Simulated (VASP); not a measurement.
# KBr (Fm-3m) in VASP: notebook

Aim: see how the results for KBr move with the level of theory and the settings. Levels: revPBE+D3(BJ), revPBE+D4, PBE-based screened hybrid with 40 % exact exchange, PBE-based screened hybrid with 50 % exact exchange, PBEsol+D3(BJ), HSE06. Tasks: relaxation of cell and atoms, single point.

Program: VASP 6.6.1. These are calculated values, not measurements. Logs are shortened: lines on timing, memory, paths and dates and some standing lists are left out, and cuts for length are marked.

**1. The cell of the first run**

Symmetry: Fm-3m, No. 225, cubic system. Conventional cell: a = 6.600 Å, b = 6.600 Å, c = 6.600 Å, α = 90.00°, β = 90.00°, γ = 90.00°. Within 4.3 Å of Br (site symmetry m-3m) lie 6 K at 3.30 Å. K (site symmetry m-3m) has 6 Br at 3.30 Å within 4.3 Å.

**2. Relaxation of cell and atoms, revPBE+D3(BJ)**

File INCAR:

```
PREC     = Accurate       # precision mode
ENCUT    = 600            # plane-wave cutoff, eV
EDIFF    = 1E-6           # SCF threshold, eV
ISMEAR   = -1             # smearing method
SIGMA    = 0.05           # smearing width, eV
LREAL    = F              # projectors in reciprocal space
LASPH    = T              # aspherical terms in the spheres
NELM     = 80             # most SCF steps
ALGO     = Normal         # electronic algorithm
ISIF     = 3              # what is computed and relaxed
LWAVE    = F              # write WAVECAR
LCHARG   = F              # write CHGCAR
GGA      = RE             # functional
IVDW     = 12             # dispersion correction
IBRION   = 2              # ionic algorithm
NSW      = 60             # ionic steps
EDIFFG   = -0.01          # ionic threshold
```

File KPOINTS:

```
regular mesh
0
Gamma
  7 7 7
```

File POSCAR:

```
KBr
1.0
    0.0000000000      3.3000000000      3.3000000000
    3.3000000000      0.0000000000      3.3000000000
    3.3000000000      3.3000000000      0.0000000000
Br K
1 1
Direct
    0.5000000000      0.5000000000      0.5000000000
    0.0000000000      0.0000000000      0.0000000000
```

Potentials or basis: VASP PAW PBE potentials, release 64 (Br, K_sv).

Command:

```sh
$ cat potpaw_PBE.64/Br/POTCAR potpaw_PBE.64/K_sv/POTCAR > POTCAR
$ mpirun -np 1 vasp_std > vasp.out
```

OUTCAR:

```text
PREC = Accurate
   ENCUT = 600
   EDIFF = 1E-6
   ISMEAR = -1
   LREAL = F
   LASPH = T
   NELM = 80
   ISIF = 3
   GGA = RE
   IVDW = 12
   IBRION = 2
   NSW = 60
   EDIFFG = -0.01
 IVDW          = 12

 ion  position               nearest neighbor table
   1  0.500  0.500  0.500-   2 3.30   2 3.30   2 3.30   2 3.30   2 3.30   2 3.30
   2  0.000  0.000  0.000-   1 3.30   1 3.30   1 3.30   1 3.30   1 3.30   1 3.30

  LATTYP: Found a face centered cubic cell.
 ALAT       =     6.6000000000

  Lattice vectors:

 A1 = (   0.0000000000,   3.3000000000,   3.3000000000)
 A2 = (   3.3000000000,   0.0000000000,   3.3000000000)
 A3 = (   3.3000000000,   3.3000000000,   0.0000000000)

Analysis of symmetry for initial positions (statically):
=====================================================================
 Subroutine PRICEL returns:
 Original cell was already a primitive cell.

 Routine SETGRP: Setting up the symmetry group for a
 face centered cubic supercell.

 Subroutine GETGRP returns: Found 48 space group operations
 (whereof 48 operations were pure point group operations)
 out of a pool of 48 trial point group operations.

The static configuration has the point symmetry O_h .

Analysis of symmetry for dynamics (positions and initial velocities):
=====================================================================
 Subroutine PRICEL returns:
 Original cell was already a primitive cell.

 Routine SETGRP: Setting up the symmetry group for a
 face centered cubic supercell.

 Subroutine GETGRP returns: Found 48 space group operations
 (whereof 48 operations were pure point group operations)
 out of a pool of 48 trial point group operations.

The dynamic configuration has the point symmetry O_h .

 Subroutine INISYM returns: Found 48 space group operations
 (whereof 48 operations are pure point group operations),
 and found     1 'primitive' translations

----------------------------------------------------------------------------------------

                                     Primitive cell

  volume of cell :      71.8740

  direct lattice vectors                    reciprocal lattice vectors
     0.000000000  3.300000000  3.300000000    -0.151515152  0.151515152  0.151515152
     3.300000000  0.000000000  3.300000000     0.151515152 -0.151515152  0.151515152
     3.300000000  3.300000000  0.000000000     0.151515152  0.151515152 -0.151515152

  length of vectors
     4.666904756  4.666904756  4.666904756     0.262431941  0.262431941  0.262431941

  position of ions in fractional coordinates (direct lattice)
     0.500000000  0.500000000  0.500000000
     0.000000000  0.000000000  0.000000000

  ion indices of the primitive-cell ions
   primitive index   ion index
                 1           1
                 2           2

----------------------------------------------------------------------------------------

 KPOINTS: regular mesh

Automatic generation of k-mesh.
 Grid dimensions read from file:
 generate k-points for:    7    7    7

 Generating k-lattice:

  Cartesian coordinates                     Fractional coordinates (reciprocal lattice)
    -0.021645022  0.021645022  0.021645022     0.142857143  0.000000000  0.000000000
     0.021645022 -0.021645022  0.021645022     0.000000000  0.142857143  0.000000000
     0.021645022  0.021645022 -0.021645022     0.000000000  0.000000000  0.142857143

  Length of vectors
     0.037490277  0.037490277  0.037490277

  Shift w.r.t. Gamma in fractional coordinates (k-lattice)
     0.000000000  0.000000000  0.000000000

 Subroutine IBZKPT returns following result:
 ===========================================

 Found     20 irreducible k-points:

 Following reciprocal coordinates:
            Coordinates               Weight
  0.000000  0.000000  0.000000      1.000000
  0.142857  0.000000  0.000000      8.000000
  0.285714  0.000000  0.000000      8.000000
  0.428571  0.000000  0.000000      8.000000
  0.142857  0.142857  0.000000      6.000000
  0.285714  0.142857  0.000000     24.000000
[... 12 lines left out ...]
 -0.428571  0.428571  0.142857     24.000000
 -0.285714  0.428571  0.142857     24.000000
   k-points           NKPTS =     20   k-points in BZ     NKDIM =     20   number of bands    NBANDS=     12
   number of dos      NEDOS =    301   number of ions     NIONS =      2
   total plane-waves  NPLWV =  64000
   dimension x,y,z NGX =    40 NGY =   40 NGZ =   40
   dimension x,y,z NGXF=    80 NGYF=   80 NGZF=   80
   ions per type =               1   1
   NGX,Y,Z   is equivalent  to a cutoff of  14.25, 14.25, 14.25 a.u.
   NGXF,Y,Z  is equivalent  to a cutoff of  28.50, 28.50, 28.50 a.u.
 SYSTEM =  unknown system
   PREC   = accura    normal or accurate (medium, high low for compatibility)
   ISTART =      0    job   : 0-new  1-cont  2-samecut
   ICHARG =      2    charge: 1-file 2-atom 10-const
   ISPIN  =      1    spin polarized calculation?
   LNONCOLLINEAR =      F non collinear calculations
   LSORBIT =      F    spin-orbit coupling
   LASPH  =      T    aspherical Exc in radial PAW
   ENCUT  =  600.0 eV  44.10 Ry    6.64 a.u.   9.32  9.32  9.32*2*pi/ulx,y,z
   NELM   =     80;   NELMIN=  2; NELMDL= -5     # of ELM steps
   EDIFF  = 0.1E-05   stopping-criterion for ELM
   LREAL  =      F    real-space projection
   EDIFFG = -.1E-01   stopping-criterion for IOM
   NSW    =     60    number of steps for IOM
   IBRION =      2    ionic relax: 0-MD 1-quasi-New 2-CG
   NFREE  =      1    steps in history (QN), initial steepest desc. (CG)
   ISIF   =      3    stress and relaxation
   ISYM   =      2    0-nonsym 1-usesym 2-fastsym
   POTIM  = 0.5000    time-step for ionic-motion
   TEBEG  =    0.0;   TEEND  =   0.0 temperature during run
   PSTRESS=    0.0 pullay stress
   NELECT =      16.0000    total number of electrons
   NUPDOWN=      -1.0000    fix difference up-down
   EMIN   =  10.00;   EMAX   =-10.00  energy-range for DOS
   EFERMI =   0.00;   METHOD = LEGACY
   ISMEAR =    -1;   SIGMA  =   0.05  broadening in eV -4-tet -1-fermi 0-gaus
   EFERMI_NEDOS =   21; number of points for ismear=-14 and -15
   IALGO  =     38    algorithm
   IMIX   =      4    mixing-type and parameters
     AMIX     =   0.40;   BMIX     =  1.00
     AMIX_MAG =   1.60;   BMIX_MAG =  1.00
  volume/ion in A,a.u.               =      35.94       242.51
  Fermi-wavevector in a.u.,A,eV,Ry     =   0.992181  1.874950 13.393889  0.984423
  Thomas-Fermi vector in A             =   2.123975
   LORBIT       =      0    0 simple, 1 ext, 2 COOP (PROOUT), +10 PAW based schemes
   GGA     = RE    functional components
   LHFCALC =     F    Hartree Fock is set to
   AEXX    =    0.0000 exact exchange contribution
   IVDW    =    12    specifies the selected vdW correction
   LEPSILON=     F    determine dielectric tensor
   LRPA    =     F    only Hartree local field effects (RPA)
 conjugate gradient relaxation of ions
 non-spin polarized calculation
  energy-cutoff  :      600.00
  volume of cell :       71.87
 maximum number of plane-waves:      2421
 NGX is ok and might be reduce to    40

--------------------------------------- Ionic step        1  -------------------------------------------

 number of electron      16.0000000 magnetization

 Free energy of the ion-electron system (eV)
  ---------------------------------------------------
  ext. energy  EPLUGINS =         0.00000000
  ---------------------------------------------------
  free energy    TOTEN  =        -5.86653066 eV

  energy without entropy =       -5.86653066  energy(sigma->0) =       -5.86653066

------------------------ aborting loop because EDIFF is reached ----------------------------------------

 Edisp (eV)   -0.75544

 E8    (eV) :    -0.5411

  FORCE on cell =-STRESS in cart. coord.  units (eV):
  Direction    XX          YY          ZZ          XY          YZ          ZX
  --------------------------------------------------------------------------------------
  -------------------------------------------------------------------------------------
  Total       0.06406     0.06406     0.06406     0.00000     0.00000     0.00000
  in kB       1.42800     1.42800     1.42800     0.00000     0.00000     0.00000
  external pressure =        1.43 kB  Pullay stress =        0.00 kB

 VOLUME and BASIS-vectors are now :
 -----------------------------------------------------------------------------
  energy-cutoff  :      600.00
  volume of cell :       71.87
      direct lattice vectors                 reciprocal lattice vectors
     0.000000000  3.300000000  3.300000000    -0.151515152  0.151515152  0.151515152
     3.300000000  0.000000000  3.300000000     0.151515152 -0.151515152  0.151515152
     3.300000000  3.300000000  0.000000000     0.151515152  0.151515152 -0.151515152
[... 41 lines left out ...]
 POSITION                                       TOTAL-FORCE (eV/Angst)
 -----------------------------------------------------------------------------------
      3.30510      3.30510      3.30510         0.000000      0.000000     -0.000000
      3.30510      3.30510      0.00000        -0.000000     -0.000000      0.000000
 -----------------------------------------------------------------------------------
    total drift:                                0.000000     -0.000000     -0.000000

  FREE ENERGIE OF THE ION-ELECTRON SYSTEM (eV)
  ---------------------------------------------------
  free  energy   TOTEN  =        -6.6221873094 eV

  energy  without entropy=       -6.6221873094  energy(sigma->0) =       -6.62218731

--------------------------------------- Ionic step        3  -------------------------------------------

 number of electron      16.0000000 magnetization

 Free energy of the ion-electron system (eV)
  ---------------------------------------------------
  ext. energy  EPLUGINS =         0.00000000
  ---------------------------------------------------
  free energy    TOTEN  =        -5.87348420 eV

  energy without entropy =       -5.87348420  energy(sigma->0) =       -5.87348420

 E-fermi :  -0.5581     XC(G=0):  -7.0457

 val. band max:       -1.6661868548   @ k =   0.0000   0.0000   0.0000
 cond. band min:       3.0348902425   @ k =   0.0000   0.0000   0.0000
 fundamental gap:      4.7010770974
 Fermi energy:        -0.5581336723

 k-point     1 :       0.0000    0.0000    0.0000
  band No.  band energies     occupation
      1     -29.5549      2.00000
      2     -13.9112      2.00000
      3     -12.9973      2.00000
      4     -12.9973      2.00000
      5     -12.9973      2.00000
      6      -1.6662      2.00000
      7      -1.6662      2.00000
      8      -1.6662      2.00000
      9       3.0349      0.00000
     10       6.0991      0.00000
     11       6.0991      0.00000
     12       6.0991      0.00000

 k-point     2 :       0.1429    0.0000    0.0000
  band No.  band energies     occupation
      1     -29.5540      2.00000
      2     -13.9540      2.00000
      3     -12.9982      2.00000
      4     -12.9982      2.00000
      5     -12.9415      2.00000
      6      -1.9279      2.00000
      7      -1.7296      2.00000
      8      -1.7296      2.00000
      9       3.5176      0.00000
     10       5.9981      0.00000
     11       6.3354      0.00000
     12       6.3354      0.00000
[... 294 lines left out ...]
 POSITION                                       TOTAL-FORCE (eV/Angst)
 -----------------------------------------------------------------------------------
      3.30929      3.30929      3.30929         0.000000      0.000000     -0.000000
      0.00000      0.00000      0.00000        -0.000000      0.000000      0.000000
 -----------------------------------------------------------------------------------
    total drift:                                0.000000     -0.000000     -0.000000

  FREE ENERGIE OF THE ION-ELECTRON SYSTEM (eV)
  ---------------------------------------------------
  free  energy   TOTEN  =        -6.6222561440 eV

  energy  without entropy=       -6.6222561440  energy(sigma->0) =       -6.62225614

 reached required accuracy - stopping structural energy minimisation
```

Wall time 23 s (1 thread of Intel Xeon 6975P-C (Granite Rapids), shared host); peak memory 0.26 GiB.

What came out:

```
Free energy                           : -6.6223 eV
Relaxed volume                        : 36.24 Å³/atom
Relaxed cell                          : a = 4.680 Å, b = 4.680 Å, c = 4.680 Å, α = 60.00°, β = 60.00°, γ = 60.00°
Space group after relaxing (to 0.1 Å) : Fm-3m (No. 225)
Energy gained by relaxing             : 0.1 meV/atom
Ionic steps                           : 3
Pressure after relaxing               : 0.0 GPa
Band gap on the k mesh                : 4.70 eV
Dispersion energy per atom            : -0.374 eV
```

The path:
```tsv
step	energy change (eV)	largest force (eV/Å)	pressure (GPa)	volume (Å³)
1	0.0000	0.0000	0.14	71.87
2	-0.0002	0.0000	0.06	72.21
3	-0.0003	0.0000	0.01	72.48
```

Final structure:
```
Br K
1.0
     0.00000    3.30929    3.30929
     3.30929    0.00000    3.30929
     3.30929    3.30929    0.00000
Br K
1 1
Direct
  0.50000 0.50000 0.50000
  0.00000 0.00000 0.00000
```

Levels at points of the mesh, in eV from the valence-band top:
```tsv
k point	band 5	band 6	band 7	band 8	band 9	band 10	band 11	band 12
(0.00, 0.00, 0.00)	-11.33	0.00	0.00	0.00	4.70	7.77	7.77	7.77
```

Caveat: the PAW data sets were made with another functional, which shifts forces and pressure a little; an odd mesh through Γ misses points on the zone boundary, where band edges can lie.

**3. Relaxation of cell and atoms, revPBE+D4**

File INCAR:

```
SYSTEM = KBr
PREC = Accurate
ENCUT = 600
EDIFF = 1E-7
ISMEAR = -1
SIGMA = 0.05
LREAL = .FALSE.
LASPH = .TRUE.
NELM = 60
ALGO = Normal
ISIF = 3
LWAVE = .FALSE.
LCHARG = .FALSE.
GGA = RE
IVDW = 13
IBRION = 2
NSW = 60
EDIFFG = -0.01
```

File KPOINTS:

```
regular mesh
0
G
  7 7 7
  0 0 0
```

POSCAR is that of step 2.

Potentials or basis: VASP PAW PBE potentials, release 64 (Br, K_sv).

Command:

```sh
$ cat potpaw_PBE.64/Br/POTCAR potpaw_PBE.64/K_sv/POTCAR > POTCAR
$ mpirun -np 1 vasp_std > vasp.out
```

Run time: 42 s. Hardware: 1 thread of Intel Xeon 6975P-C (Granite Rapids), shared host; peak memory 0.25 GiB.

Results (log left out):

```yaml
Free_energy: -6.2486 eV
Relaxed_volume: 38.22 Å³/atom
Relaxed_cell: a = 4.764 Å, b = 4.764 Å, c = 4.764 Å, α = 60.00°, β = 60.00°, γ = 60.00°
Space_group_after_relaxing_to_0.1_Å: Fm-3m (No. 225)
Energy_gained_by_relaxing: 5.9 meV/atom
Ionic_steps: 4
Pressure_after_relaxing: 0.0 GPa
Band_gap_on_the_k_mesh: 4.57 eV
Dispersion_energy_per_atom: -0.172 eV
```

Step by step:
```
step  energy change (eV)  largest force (eV/Å)  pressure (GPa)  volume (Å³)
   1              0.0000                0.0000            0.88        71.87
   2             -0.0085                0.0000            0.44        73.95
   3             -0.0117                0.0000           -0.06        76.80
   4             -0.0117                0.0000            0.00        76.43
```

Final structure:
```yaml
crystal:
  lattice:
    - [0.00000, 3.36833, 3.36833]
    - [3.36833, 0.00000, 3.36833]
    - [3.36833, 3.36833, 0.00000]
  atoms:
    - { symbol: Br, position: [0.50000, 0.50000, 0.50000] }
    - { symbol: K, position: [0.00000, 0.00000, 0.00000] }
```

Levels at points of the mesh, in eV from the valence-band top:
| k point | band 4 | band 5 | band 6 | band 7 | band 8 | band 9 | band 10 | band 11 | band 12 |
| --- | --- | --- | --- | --- | --- | --- | --- | --- | --- |
| (0.00, 0.00, 0.00) | -11.45 | -11.45 | 0.00 | 0.00 | 0.00 | 4.57 | 7.75 | 7.75 | 7.75 |

Caveat: the PAW data sets were made with another functional, which shifts forces and pressure a little; an odd mesh through Γ misses points on the zone boundary, where band edges can lie.

**4. Single point, PBE-based screened hybrid with 40 % exact exchange**

POSCAR is that of step 3.

File INCAR.step1:

```
PREC = Accurate
ENCUT = 520
EDIFF = 1E-5
ISMEAR = -1
SIGMA = 0.05
LREAL = False
LASPH = True
NELM = 100
ALGO = Normal
ISIF = 2
LWAVE = True
NBANDS = 15
GGA = PE
```

File INCAR.step2:

```
PREC = Accurate
ENCUT = 520
EDIFF = 1E-6
ISMEAR = -1
SIGMA = 0.05
LREAL = False
LASPH = True
NELM = 100
ALGO = Normal
ISIF = 2
LWAVE = False
LCHARG = True
GGA = PE
LHFCALC = True
AEXX = 0.4
HFSCREEN = 0.2
PRECFOCK = Normal
LELF = True
LVHAR = True
NBANDS = 15
ISTART = 1
```

File KPOINTS:

```
Automatic mesh
0
Gamma
  4 4 4
```

Command:

```sh
$ cat potpaw_PBE.64/Br/POTCAR potpaw_PBE.64/K_sv/POTCAR > POTCAR
$ cp INCAR.step1 INCAR
$ mpirun -np 1 vasp_std > vasp.out
$ cp INCAR.step2 INCAR
$ mpirun -np 1 vasp_std > vasp.out
```

It took 4.3 min on 1 thread of Intel Xeon 6975P-C (Granite Rapids), shared host; peak memory 0.31 GiB.

Results (log left out):

```
Free energy            : -7.7884 eV
Pressure               : 0.3 GPa
Band gap on the k mesh : 6.35 eV
```

Levels at points of the mesh, in eV from the valence-band top:
| k point | band 5 | band 6 | band 7 | band 8 | band 9 | band 10 | band 11 | band 12 |
| --- | --- | --- | --- | --- | --- | --- | --- | --- |
| (0.00, 0.00, 0.00) | -12.58 | 0.00 | 0.00 | 0.00 | 6.35 | 9.83 | 9.83 | 9.83 |
| (0.50, 0.00, 0.00) | -12.31 | -1.26 | -0.35 | -0.35 | 8.49 | 10.44 | 12.21 | 12.21 |
| (0.50, 0.50, 0.00) | -12.61 | -0.90 | -0.32 | -0.32 | 7.83 | 9.32 | 11.59 | 11.99 |

Caveat: the PAW data sets were made with another functional, which shifts forces and pressure a little.

**5. Single point, PBE-based screened hybrid with 50 % exact exchange**

POSCAR is that of step 4.

File INCAR.step1:

```
SYSTEM = KBr
  PREC = Accurate
  ENCUT = 520
  EDIFF = 1E-5
  ISMEAR = -1
  SIGMA = 0.05
  LREAL = .False.
  LASPH = .True.
  NELM = 80
  ALGO = Normal
  ISIF = 2
  LWAVE = .True.
  LCHARG = .False.
  GGA = PE
  NBANDS = 15
```

File INCAR.step2:

```
SYSTEM = KBr
  PREC = Accurate
  ENCUT = 520
  EDIFF = 1E-7
  ISMEAR = -1
  SIGMA = 0.05
  LREAL = .False.
  LASPH = .True.
  NELM = 80
  ALGO = Normal
  ISIF = 2
  LWAVE = .False.
  LCHARG = .False.
  GGA = PE
  LHFCALC = .True.
  AEXX = 0.5
  HFSCREEN = 0.2
  PRECFOCK = Normal
  ISTART = 1
  NBANDS = 15
```

File KPOINTS:

```
regular mesh
0
Gamma
  4 4 4
  0 0 0
```

Command:

```sh
$ cat potpaw_PBE.64/Br/POTCAR potpaw_PBE.64/K_sv/POTCAR > POTCAR
$ cp INCAR.step1 INCAR
$ mpirun -np 1 vasp_std > vasp.out
$ cp INCAR.step2 INCAR
$ mpirun -np 1 vasp_std > vasp.out
```

Wall time 5.3 min (1 thread of Intel Xeon 6975P-C (Granite Rapids), shared host); peak memory 0.31 GiB.

It converged, with:

```yaml
Free_energy: -8.1989 eV
Pressure: 0.2 GPa
Band_gap_on_the_k_mesh: 6.85 eV
```

Levels at points of the mesh, in eV from the valence-band top:
```
           k point  band 4  band 5  band 6  band 7  band 8  band 9  band 10  band 11  band 12  band 13
(0.00, 0.00, 0.00)  -12.89  -12.89    0.00    0.00    0.00    6.85    10.39    10.39    10.39    11.47
(0.50, 0.00, 0.00)  -12.90  -12.63   -1.28   -0.35   -0.35    8.98    11.00    12.75    12.75    13.06
(0.50, 0.50, 0.00)  -12.93  -12.93   -0.91   -0.33   -0.33    8.33     9.86    12.11    12.65    13.02
```

Caveat: the PAW data sets were made with another functional, which shifts forces and pressure a little.

(Continued in part 2 of 2.)
